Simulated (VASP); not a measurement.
# InPd2: relaxation of cell and atoms with PBE

InPd2:

```
CELL_PARAMETERS angstrom
0.00000 2.85904 2.85904
2.85904 0.00000 2.85904
2.85904 2.85904 0.00000
ATOMIC_POSITIONS crystal
In 0.00000 0.00000 0.00000
Pd 0.25000 0.25000 0.25000
Pd 0.75000 0.75000 0.75000
```

The cell was generated, and may not be a known phase.

```json
{"Program": "VASP 6.6.1", "Task": "relaxation of cell and atoms", "Functional": "PBE", "Potentials or basis": "VASP PAW PBE potentials, release 64 (In_d, Pd)", "Cutoff": "500 eV", "k mesh": "6 × 6 × 6", "Occupations": "gaussian, width 0.1 eV", "Spin": "no spin polarisation", "Dipole correction": "no", "Further INCAR settings": "ALGO = Normal; EDIFF = 1e-07; IBRION = 2; EDIFFG = -0.04; NSW = 90; ISIF = 3"}
```

The relaxed volume is 19.93 Å³/atom. The relaxed cell is a = 4.389 Å, b = 4.389 Å, c = 4.389 Å, α = 60.00°, β = 60.00°, γ = 60.00°. The space group after relaxing (to 0.1 Å) is Fm-3m (No. 225), the energy gained by relaxing is 498.0 meV/atom and the ionic steps are 5. The pressure after relaxing is 0.0 GPa and the band gap on the k mesh is zero (an odd number of electrons rules out a gap without spin polarisation).

Step by step:
```tsv
step	energy change (eV)	largest force (eV/Å)	pressure (GPa)	volume (Å³)
1	0.0000	0.0000	47.17	46.74
2	0.1612	0.0000	-14.20	85.14
3	-1.4876	0.0000	-1.82	60.89
4	-1.4933	0.0000	-0.64	60.16
5	-1.4941	0.0000	-0.03	59.78
```

Final structure:
```cif
data_structure
_symmetry_space_group_name_H-M 'P 1'
_symmetry_Int_Tables_number 1
_cell_length_a 4.3889
_cell_length_b 4.3889
_cell_length_c 4.3889
_cell_angle_alpha 60.000
_cell_angle_beta 60.000
_cell_angle_gamma 60.000
_cell_volume 59.78
loop_
_atom_site_label
_atom_site_type_symbol
_atom_site_fract_x
_atom_site_fract_y
_atom_site_fract_z
_atom_site_occupancy
In1 In 0.00000 0.00000 0.00000 1
Pd1 Pd 0.25000 0.25000 0.25000 1
Pd2 Pd 0.75000 0.75000 0.75000 1
```

Levels at points of the mesh, in eV from the Fermi level:
```tsv
k point	band 12	band 13	band 14	band 15	band 16	band 17	band 18	band 19	band 20
(0.00, 0.00, 0.00)	-1.35	-1.35	-1.35	-0.72	-0.72	5.96	6.09	6.09	6.09
(0.50, 0.00, 0.00)	-2.19	-2.19	-2.00	-1.99	-1.99	-1.25	4.81	4.81	5.99
(0.50, 0.50, 0.00)	-2.05	-1.85	-1.85	-1.40	-0.77	0.42	0.77	0.77	4.82
```

It took 2.5 min on 1 thread of Intel Xeon 8481C, with other jobs on the host, peak memory 0.18 GiB.

Caveat: the volume moved by over 15 % at a fixed basis, so the end points are rough; spin-orbit coupling is left out, which moves the levels of the heavy elements.
